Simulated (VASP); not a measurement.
# Ti (P6_3/mmc) in VASP: settings compared

Aim: see how the results for Ti move with the level of theory and the settings. Levels: PBEsol, r2SCAN. Tasks: electric field gradients.

Program: VASP 6.6.1. These are calculated values, not measurements. Logs are shortened: lines on timing, memory, paths and dates and some standing lists are left out, and cuts for length are marked.

### 1 The cell of the first run

It takes space group P6_3/mmc (No. 194, hexagonal). The conventional cell has a = 2.950 Å, b = 2.950 Å, c = 4.680 Å, α = 90.00°, β = 90.00°, γ = 120.00°. Within 3.8 Å of Ti (site symmetry -6m2) lie 12 Ti at 2.89 to 2.95 Å.

### 2 Electric field gradients, PBEsol

The input, INCAR:

```
SYSTEM = Ti
PREC = Accurate ; ENCUT = 400
EDIFF = 1E-8 ; ISMEAR = -1
SIGMA = 0.05 ; LREAL = .FALSE.
LASPH = .TRUE. ; NELM = 120
ALGO = Normal ; ISIF = 2
LWAVE = .FALSE. ; LCHARG = .FALSE.
GGA = PS ; LEFG = .TRUE.
NBANDS = 19 ; GGA_COMPAT = .FALSE.
```

The input, KPOINTS:

```
Automatic mesh
0
G
  5 5 3
  0 0 0
```

The input, POSCAR:

```
Ti
1.0
    2.9500000000      0.0000000000      0.0000000000
   -1.4750000000      2.5547749412      0.0000000000
    0.0000000000      0.0000000000      4.6800000000
Ti
2
Direct
    0.3333333333      0.6666666667      0.2500000000
    0.6666666667      0.3333333333      0.7500000000
```

Potentials or basis: VASP PAW PBE potentials, release 64 (Ti_sv).

On the command line:

```
cat potpaw_PBE.64/Ti_sv/POTCAR > POTCAR
mpirun -np 1 vasp_std > vasp.out
```

OUTCAR:

```text
SYSTEM = Ti
   PREC = Accurate
   ENCUT = 400
   EDIFF = 1E-8
   ISMEAR = -1
   LREAL = .FALSE.
   LASPH = .TRUE.
   NELM = 120
   ISIF = 2
   GGA = PS

 ion  position               nearest neighbor table
   1  0.333  0.667  0.250-   2 2.89   2 2.89   2 2.89   2 2.89   2 2.89   2 2.89
   2  0.667  0.333  0.750-   1 2.89   1 2.89   1 2.89   1 2.89   1 2.89   1 2.89

  LATTYP: Found a hexagonal cell.
 ALAT       =     2.9500000000
 C/A-ratio  =     1.5864406780

  Lattice vectors:

 A1 = (   2.9500000000,   0.0000000000,   0.0000000000)
 A2 = (  -1.4750000000,   2.5547749412,   0.0000000000)
 A3 = (   0.0000000000,   0.0000000000,   4.6800000000)

Analysis of symmetry for initial positions (statically):
=====================================================================
 Subroutine PRICEL returns:
 Original cell was already a primitive cell.

 Routine SETGRP: Setting up the symmetry group for a
 hexagonal supercell.

 Subroutine GETGRP returns: Found 24 space group operations
 (whereof 12 operations were pure point group operations)
 out of a pool of 24 trial point group operations.

The static configuration has the point symmetry D_3d.
 The point group associated with its full space group is D_6h.

Analysis of symmetry for dynamics (positions and initial velocities):
=====================================================================
 Subroutine PRICEL returns:
 Original cell was already a primitive cell.

 Routine SETGRP: Setting up the symmetry group for a
 hexagonal supercell.

 Subroutine GETGRP returns: Found 24 space group operations
 (whereof 12 operations were pure point group operations)
 out of a pool of 24 trial point group operations.

The dynamic configuration has the point symmetry D_3d.
 The point group associated with its full space group is D_6h.

 Subroutine INISYM returns: Found 24 space group operations
 (whereof 12 operations are pure point group operations),
 and found     1 'primitive' translations

----------------------------------------------------------------------------------------

                                     Primitive cell

  volume of cell :      35.2712

  direct lattice vectors                    reciprocal lattice vectors
     2.950000000  0.000000000  0.000000000     0.338983051  0.195711956  0.000000000
    -1.475000000  2.554774941  0.000000000     0.000000000  0.391423911  0.000000000
     0.000000000  0.000000000  4.680000000     0.000000000  0.000000000  0.213675214

  length of vectors
     2.950000000  2.950000000  4.680000000     0.391423911  0.391423911  0.213675214

  position of ions in fractional coordinates (direct lattice)
     0.333333333  0.666666667  0.250000000
     0.666666667  0.333333333  0.750000000

  ion indices of the primitive-cell ions
   primitive index   ion index
                 1           1
                 2           2

----------------------------------------------------------------------------------------

 KPOINTS: Automatic mesh

Automatic generation of k-mesh.
 Grid dimensions read from file:
 generate k-points for:    5    5    3

 Generating k-lattice:

  Cartesian coordinates                     Fractional coordinates (reciprocal lattice)
     0.067796610  0.039142391  0.000000000     0.200000000 -0.000000000  0.000000000
     0.000000000  0.078284782  0.000000000     0.000000000  0.200000000  0.000000000
     0.000000000  0.000000000  0.071225071     0.000000000  0.000000000  0.333333333

  Length of vectors
     0.078284782  0.078284782  0.071225071

  Shift w.r.t. Gamma in fractional coordinates (k-lattice)
     0.000000000  0.000000000  0.000000000

 Subroutine IBZKPT returns following result:
 ===========================================

 Found     10 irreducible k-points:

 Following reciprocal coordinates:
            Coordinates               Weight
  0.000000  0.000000  0.000000      1.000000
  0.200000  0.000000  0.000000      6.000000
  0.400000  0.000000  0.000000      6.000000
  0.200000  0.200000  0.000000      6.000000
  0.400000  0.200000  0.000000      6.000000
  0.000000  0.000000  0.333333      2.000000
  0.200000  0.000000  0.333333     12.000000
  0.400000  0.000000  0.333333     12.000000
  0.200000  0.200000  0.333333     12.000000
  0.400000  0.200000  0.333333     12.000000
   k-points           NKPTS =     10   k-points in BZ     NKDIM =     10   number of bands    NBANDS=     19
   number of dos      NEDOS =    301   number of ions     NIONS =      2
   total plane-waves  NPLWV =  12800
   dimension x,y,z NGX =    20 NGY =   20 NGZ =   32
   dimension x,y,z NGXF=    40 NGYF=   40 NGZF=   64
   ions per type =               2
   NGX,Y,Z   is equivalent  to a cutoff of  11.27, 11.27, 11.37 a.u.
   NGXF,Y,Z  is equivalent  to a cutoff of  22.54, 22.54, 22.73 a.u.
 SYSTEM =  Ti
   PREC   = accura    normal or accurate (medium, high low for compatibility)
   ISTART =      0    job   : 0-new  1-cont  2-samecut
   ICHARG =      2    charge: 1-file 2-atom 10-const
   ISPIN  =      1    spin polarized calculation?
   LNONCOLLINEAR =      F non collinear calculations
   LSORBIT =      F    spin-orbit coupling
   LASPH  =      T    aspherical Exc in radial PAW
   ENCUT  =  400.0 eV  29.40 Ry    5.42 a.u.   4.81  4.81  7.63*2*pi/ulx,y,z
   NELM   =    120;   NELMIN=  2; NELMDL= -5     # of ELM steps
   EDIFF  = 0.1E-07   stopping-criterion for ELM
   LREAL  =      F    real-space projection
   EDIFFG = 0.1E-06   stopping-criterion for IOM
   NSW    =      0    number of steps for IOM
   IBRION =     -1    ionic relax: 0-MD 1-quasi-New 2-CG
   NFREE  =      0    steps in history (QN), initial steepest desc. (CG)
   ISIF   =      2    stress and relaxation
   ISYM   =      2    0-nonsym 1-usesym 2-fastsym
   POTIM  = 0.5000    time-step for ionic-motion
   TEBEG  =    0.0;   TEEND  =   0.0 temperature during run
   PSTRESS=    0.0 pullay stress
   NELECT =      24.0000    total number of electrons
   NUPDOWN=      -1.0000    fix difference up-down
   EMIN   =  10.00;   EMAX   =-10.00  energy-range for DOS
   EFERMI =   0.00;   METHOD = LEGACY
   ISMEAR =    -1;   SIGMA  =   0.05  broadening in eV -4-tet -1-fermi 0-gaus
   EFERMI_NEDOS =   21; number of points for ismear=-14 and -15
   IALGO  =     38    algorithm
   IMIX   =      4    mixing-type and parameters
     AMIX     =   0.40;   BMIX     =  1.00
     AMIX_MAG =   1.60;   BMIX_MAG =  1.00
  volume/ion in A,a.u.               =      17.64       119.01
  Fermi-wavevector in a.u.,A,eV,Ry     =   1.439920  2.721055 28.209912  2.073370
  Thomas-Fermi vector in A             =   2.558722
   LORBIT       =      0    0 simple, 1 ext, 2 COOP (PROOUT), +10 PAW based schemes
   GGA     = PS    functional components
   LHFCALC =     F    Hartree Fock is set to
   AEXX    =    0.0000 exact exchange contribution
   IVDW    =     0    specifies the selected vdW correction
   LEPSILON=     F    determine dielectric tensor
   LRPA    =     F    only Hartree local field effects (RPA)
 non-spin polarized calculation
  energy-cutoff  :      400.00
  volume of cell :       35.27
 maximum number of plane-waves:       649
 NGX is ok and might be reduce to    20

 number of electron      24.0000006 magnetization

 Free energy of the ion-electron system (eV)
  ---------------------------------------------------
  ext. energy  EPLUGINS =         0.00000000
  ---------------------------------------------------
  free energy    TOTEN  =       -16.63939552 eV

  energy without entropy =      -16.61606840  energy(sigma->0) =      -16.62773196

 E-fermi :   8.0389     XC(G=0): -11.5620

 val. band max:        8.0268916981   @ k =   0.2000   0.0000   0.3333
 cond. band min:       8.0455153919   @ k =   0.0000   0.0000   0.3333
 fundamental gap:      0.0186236938
 Fermi energy:         8.0389422339

 k-point     1 :       0.0000    0.0000    0.0000
  band No.  band energies     occupation
      1     -48.5797      2.00000
      2     -48.4474      2.00000
      3     -25.2700      2.00000
      4     -24.6381      2.00000
      5     -24.6381      2.00000
      6     -24.5875      2.00000
[... 11 lines left out ...]
     18       9.6572      0.00000
     19      11.1626      0.00000
[... 177 lines left out ...]
 k-point    10 :       0.4000    0.2000    0.3333
  band No.  band energies     occupation
      1     -48.4459      2.00000
      2     -48.4327      2.00000
      3     -25.1181      2.00000
      4     -25.0677      2.00000
      5     -24.8885      2.00000
      6     -24.7926      2.00000
[... 11 lines left out ...]
     18      11.4273      0.00000
     19      13.1791      0.00000

------------------------ aborting loop because EDIFF is reached ----------------------------------------

  FORCE on cell =-STRESS in cart. coord.  units (eV):
  Direction    XX          YY          ZZ          XY          YZ          ZX
  --------------------------------------------------------------------------------------
  -------------------------------------------------------------------------------------
  Total       -1.3672716     -1.3672716     -1.7656730      0.0000000     -0.0000000      0.0000000
  in kB      -62.1076167    -62.1076167    -80.2047972      0.0000000     -0.0000000      0.0000000
  external PRESSURE =     -68.1400102 kB  Pullay stress =       0.0000000 kB

 VOLUME and BASIS-vectors are now :
 -----------------------------------------------------------------------------
  energy-cutoff  :      400.00
  volume of cell :       35.27
      direct lattice vectors                 reciprocal lattice vectors
     2.950000000  0.000000000  0.000000000     0.338983051  0.195711956  0.000000000
    -1.475000000  2.554774941  0.000000000     0.000000000  0.391423911  0.000000000
     0.000000000  0.000000000  4.680000000     0.000000000  0.000000000  0.213675214

 POSITION                                       TOTAL-FORCE (eV/Angst)
 -----------------------------------------------------------------------------------
     -0.00000      1.70318      1.17000        -0.000000      0.000000      0.000000
      1.47500      0.85159      3.51000         0.000000      0.000000      0.000000
 -----------------------------------------------------------------------------------
    total drift:                               -0.000000      0.000000     -0.000000

  FREE ENERGIE OF THE ION-ELECTRON SYSTEM (eV)
  ---------------------------------------------------
  free  energy   TOTEN  =       -16.6393955172 eV

  energy  without entropy=      -16.6160683984  energy(sigma->0) =      -16.62773196

 Electric field gradients (V/A^2)
---------------------------------------------------------------------
 ion       V_xx      V_yy      V_zz      V_xy      V_xz      V_yz
---------------------------------------------------------------------
   1      -9.080    -9.077    18.157     0.003     0.000    -0.000
   2      -9.080    -9.077    18.157     0.003    -0.000     0.000
---------------------------------------------------------------------

 Electric field gradients after diagonalization (V/A^2)
 (convention: |V_zz| > |V_xx| > |V_yy|)
----------------------------------------------------------------------
 ion       V_xx      V_yy      V_zz     asymmetry (V_yy - V_xx)/ V_zz
----------------------------------------------------------------------
   1      -9.081    -9.075    18.157       0.000
   2      -9.081    -9.075    18.157       0.000
----------------------------------------------------------------------

           NMR quadrupolar parameters

 Cq : quadrupolar parameter    Cq=e*Q*V_zz/h
 eta: asymmetry parameters     (V_yy - V_xx)/ V_zz
 Q  : nuclear electric quadrupole moment in mb (millibarn)
----------------------------------------------------------------------
 ion       Cq(MHz)       eta       Q (mb)
----------------------------------------------------------------------
   1       0.044       0.000       1.000
   2       0.044       0.000       1.000
----------------------------------------------------------------------
```

Run time: 9.5 s. Hardware: 1 thread of Intel Xeon 8481C, shared host; peak memory 0.13 GiB.

What came out:

```
Free energy                             : -16.6394 eV
Pressure                                : -6.8 GPa
Band gap on the k mesh                  : zero (bands 12 and 13 overlap by 0.88 eV)
Largest electric field gradient by atom : Ti +18.2 V/Å²
```

Electric field gradients, principal values (V/Å²):
```tsv
atom	least	middle	greatest (by size)
1 Ti	-9.075	-9.081	18.157
2 Ti	-9.075	-9.081	18.157
```

Caveat: the k points lie up to 0.49 Å⁻¹ apart, too coarse for converged energies and pressures of a metal; without QUAD_EFG the Cq values of the log hold for a quadrupole moment of 1 mb, not for the nuclei; the PAW data sets were made with another functional, which shifts forces and pressure a little.

[end of part 1 of 2]
